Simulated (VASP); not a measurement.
Write the native input for VASP 6.6.1 that does the following.

- Task: single point
- Functional: LDA
- Potentials or basis: VASP PAW LDA potentials, release 64 (Cr_pv, S, Se)
- Cutoff: 400 eV
- k mesh: 12 × 12 × 1
- Occupations: fermi-dirac, width 0.02 eV
- Spin: no spin polarisation
- Dipole correction: yes
- Further INCAR settings: ALGO = Normal; EDIFF = 1e-06; NBANDS = 19; NELMDL = -8

The structure of CrSeS lies in POSCAR:

```
CrSeS
1.0
    3.1546771765      0.0000000000      0.0000000000
   -1.5773385883      2.7320305755      0.0000000000
    0.0000000000      0.0000000000     29.8097977360
Cr S Se
1 1 1
Direct
    0.0000000000      0.0000000000      0.3046118956
    0.3333333333      0.6666666667      0.3508381241
    0.6666666667      0.3333333333      0.2502924560
```

One way to write it, as run:

INCAR

```
PREC = Accurate
ENCUT = 400
EDIFF = 1E-6
ISMEAR = -1
SIGMA = 0.02
LREAL = False
LASPH = True
NELM = 120
ALGO = Normal
ISIF = 2
LWAVE = False
LCHARG = True
LDIPOL = True
IDIPOL = 3
DIPOL = 0.5 0.5 0.302
LELF = True
LVHAR = True
LVACPOTAV = True
NBANDS = 19
GGA_COMPAT = False
NELMDL = -8
```

KPOINTS

```
Automatic mesh
0
Gamma
  12 12 1
```

Potentials or basis: VASP PAW LDA potentials, release 64 (Cr_pv, S, Se).

Command:

```sh
$ cat potpaw_LDA.64/Cr_pv/POTCAR potpaw_LDA.64/S/POTCAR potpaw_LDA.64/Se/POTCAR > POTCAR
$ mpirun -np 1 vasp_std > vasp.out
```

Results of the run:

The largest force is 0.424 eV/Å and the band gap on the k mesh is zero (bands 12 and 13 overlap by 0.01 eV).

Caveat: the run has no spin polarisation.

Wall time 2.2 min on 1 thread of AMD EPYC (Zen 3), with other jobs on the host, peak memory 0.26 GiB.
